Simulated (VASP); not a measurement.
Here is a VASP 6.6.1 calculation.

POSCAR

```
SnSe
1.0
    0.0000000000      3.0100000000      3.0100000000
    3.0100000000      0.0000000000      3.0100000000
    3.0100000000      3.0100000000      0.0000000000
Sn Se
1 1
Direct
    0.0000000000      0.0000000000      0.0000000000
    0.5000000000      0.5000000000      0.5000000000
```

The input INCAR.step1:

```
  PREC = Accurate
  ENCUT = 520
  EDIFF = 1E-5
  ISMEAR = -1
  SIGMA = 0.05
  LREAL = F
  LASPH = T
  NELM = 80
  ALGO = Normal
  ISIF = 2
  LWAVE = T
  GGA = PE
  NBANDS = 17
```

INCAR.step2

```
  PREC = Accurate
  ENCUT = 520
  EDIFF = 1E-6
  ISMEAR = -1
  SIGMA = 0.05
  LREAL = F
  LASPH = T
  NELM = 80
  ALGO = Normal
  ISIF = 2
  LWAVE = F
  LCHARG = T
  GGA = PE
  LHFCALC = T
  AEXX = 0.4
  HFSCREEN = 0.2
  PRECFOCK = Normal
  LELF = T
  LVHAR = T
  ISTART = 1
  NBANDS = 17
```

Contents of KPOINTS:

```
Automatic mesh
0
Gamma
  4 4 4
```

Potentials or basis: VASP PAW PBE potentials, release 64 (Sn_d, Se).

The run is started by

```console
$ cat potpaw_PBE.64/Sn_d/POTCAR potpaw_PBE.64/Se/POTCAR > POTCAR
$ cp INCAR.step1 INCAR
$ mpirun -np 1 vasp_std > vasp.out
$ cp INCAR.step2 INCAR
$ mpirun -np 1 vasp_std > vasp.out
```

Question: What does it give for the pressure?

Answer: -2.6 GPa.

Question: Estimate the band gap on the k mesh.

Answer: 0.39 eV.

Caveat: the k points lie up to 0.45 Å⁻¹ apart; the PAW data sets were made with another functional, which shifts forces and pressure a little; spin-orbit coupling is left out, which moves the levels of the heavy elements. A k mesh can miss the band edges.

The VASP run behind this (2 atoms in its input) needed 4.8 min (wall time) on one MPI rank of Intel Xeon 6975P-C (Granite Rapids). The host was shared with other jobs, which can slow a run.
